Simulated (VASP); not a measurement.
Input of a VASP 6.6.1 run:

INCAR

```
PREC = Accurate
ENCUT = 500
EDIFF = 1E-6
ISMEAR = 0
SIGMA = 0.15
LREAL = F
LASPH = T
NELM = 120
ALGO = Normal
ISIF = 2
LWAVE = F
LCHARG = F
GGA = PE
NBANDS = 26
GGA_COMPAT = F
```

The input KPOINTS:

```
Automatic mesh
0
Gamma
  3 3 3
```

POSCAR

```
ScInTeSe
1.0
    4.9988185667     -0.0000000029      0.0000000000
   -2.4994092808      4.3291038691      0.0000000000
    0.0000000000      0.0000000000      5.5138180562
Sc In Te Se
1 1 1 1
Direct
    0.6666666667      0.3333333333      0.5824491021
    0.0000000000      0.0000000000     -0.0747415789
    0.3333333333      0.6666666667      0.5346872624
    0.6666666667      0.3333333333      0.0806052144
```

Potentials or basis: VASP PAW PBE potentials, release 64 (Sc_sv, In_d, Te, Se).

Command:

```bash
$ cat potpaw_PBE.64/Sc_sv/POTCAR potpaw_PBE.64/In_d/POTCAR potpaw_PBE.64/Te/POTCAR potpaw_PBE.64/Se/POTCAR > POTCAR
$ mpirun -np 1 vasp_std > vasp.out
```

Predict the pressure.

0.2 GPa.

What does it give for the band gap on the k mesh?

0.43 eV, indirect (least direct gap 0.55 eV).

Forces on the atoms (eV/Å):
```
Sc   0.000  0.000  0.012
In   0.000  0.000 -0.028
Te   0.000  0.000 -0.027
Se   0.000  0.000  0.043
```

Caveat: the k points lie up to 0.48 Å⁻¹ apart; spin-orbit coupling is left out, which moves the levels of the heavy elements. A k mesh can miss the band edges.

The PBE single point behind this (4 atoms in its input) took 58 s of wall time on one MPI rank of Intel Xeon 8259CL. The host was shared, so the time is rough.
